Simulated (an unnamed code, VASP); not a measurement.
One calculation of C, two programs

INCAR

```
SYSTEM = C
ALGO = Normal
EDIFF = 1E-6
EDIFFG = -0.04
ENCUT = 600
GGA = PE
IBRION = 2
ISIF = 3
ISMEAR = 0
LASPH = .True.
LCHARG = .False.
LREAL = .False.
LWAVE = .False.
NELM = 80
NSW = 90
PREC = Accurate
SIGMA = 0.1
```

Contents of KPOINTS:

```
k-points
0
Gamma
  12 12 4
  0 0 0
```

Contents of POSCAR:

```
C
1.0
    2.4676411929      0.0000000000      0.0000000000
   -1.2338205965      2.1370399605      0.0000000000
    0.0000000000      0.0000000000      3.7990026552
C
2
Direct
    0.3333333333      0.6666666667      0.5000000000
    0.6666666667      0.3333333333      0.5000000000
```

Input for the unnamed code:

```yaml
crystal:
  lattice:
    - [2.4676411929, 0.0, 0.0]
    - [-1.2338205965, 2.1370399605, 0.0]
    - [0.0, 0.0, 3.7990026552]
  atoms:
    - { symbol: C, position: [0.3333333333, 0.6666666667, 0.5] }
    - { symbol: C, position: [0.6666666667, 0.3333333333, 0.5] }
basis:
  ecutwfc: 420
kpoints:
  mp_grid: { grid: [12, 12, 4] }
hamiltonian:
  xc: pbe
scf:
  occupations: { method: gaussian, width: 0.1 }
  lower_state_search: "off"
output:
  forces: true
  stress: true
  eigenvalues: true
relax:
  adjacent_minimum: "off"
  f_tol: 0.04
  max_steps: 70
  cell: { stress_tol: 0.4 }
```

Change from the starting cell: the structure that the rattled cell fell into.

Alike in both runs: task relaxation of cell and atoms; functional PBE; k mesh 12 × 12 × 4; occupations gaussian, width 0.1 eV; no spin polarisation.

|  | VASP | unnamed code |
| --- | --- | --- |
| version | VASP 6.6.1 | unnamed code |
| potentials or method | VASP PAW PBE potentials, release 64 (C) | scalar-relativistic, plane waves, PAW |
| plane-wave cutoff (eV) | 600 | 420 |
| valence electrons in the cell | 8 | 8 |

|  | VASP | unnamed code | unnamed code less VASP |
| --- | --- | --- | --- |
| gap on the k mesh at the Fermi level, each at its own relaxed structure (eV) | none | none | - |
| relaxed volume (Å³/atom) | 10.18 | 10.79 | +0.609 |
| relaxed length of the cell vector where the two differ most in proportion (Å) | 3.867 | 4.095 | +0.2283 |

A gap of «none» marks a metal or a gap that the smearing closes. One of these differences is far larger than is usual between the two programs; its cause wasn't traced.

The k mesh is coarse, so the values compare programs but aren't converged.

Run times:

|  | unnamed code | VASP |
| --- | --- | --- |
| wall time | 12 s | not given |
| run on | 1 thread | 1 core |
| processor | Intel Xeon at 2.5 GHz (Skylake/Cascade Lake) | Intel Xeon 6975P-C (Granite Rapids) |
| launch command | `dft run input.yaml --threads 1 --pin off --max-ram 2560MiB --backend cpu --events-out ev --progress --plain --runs-dir out` | `mpirun -np 1 vasp_std > vasp.out` |

Each run was timed once on a shared host, so it is rough. The unnamed code's time covers its whole relaxation, of 7 steps. The unnamed code was a development build. These times show the scale of the cost.
